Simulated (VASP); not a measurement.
The system is HfO2.

```
Hf O
1.0
     0.00000    2.52918    2.52918
     2.52918    0.00000    2.52918
     2.52918    2.52918    0.00000
Hf O
1 2
Direct
  0.00000 0.00000 0.00000
  0.25000 0.25000 0.25000
  0.75000 0.75000 0.75000
```

Base run:

```yaml
Program: VASP 6.6.1
Functional: r2SCAN
Potentials_or_basis: VASP PAW PBE potentials, release 64 (Hf_pv, O)
Cutoff: 660 eV
k_mesh: 6 × 6 × 6
Occupations: gaussian, width 0.01 eV
Spin: no spin polarisation
```

Its results: band gap on the k mesh 4.32 eV; pressure -4.3 GPa.

Question: The run is repeated on the same cell with these changes: functional from r2SCAN to PBE-based screened hybrid with 15 % exact exchange; cutoff from 660 eV to 520 eV; k mesh from 6 × 6 × 6 to 4 × 4 × 4. What comes out?

Answer: Band gap on the k mesh 4.96 eV; pressure -2.6 GPa.

Several settings changed at once.

Caveats: some runs use coarse meshes; the PAW data sets were made with another functional, which shifts forces and pressure a little; spin-orbit coupling is left out, which moves the levels of the heavy elements; the cell stands under tension (at least some runs).

A k mesh can miss the band edges.

Timing: of two timed runs behind this (inputs of 3 atoms), the shorter needed 85 s of wall time and the longer 5.7 min, on one MPI rank of Intel Xeon 8481C or Intel Xeon Platinum 8259CL (Skylake/Cascade Lake). For example: r2SCAN single point, 85 s. Launch command: `mpirun -np 1 vasp_std > vasp.out`. The hosts were shared, so the times are rough.
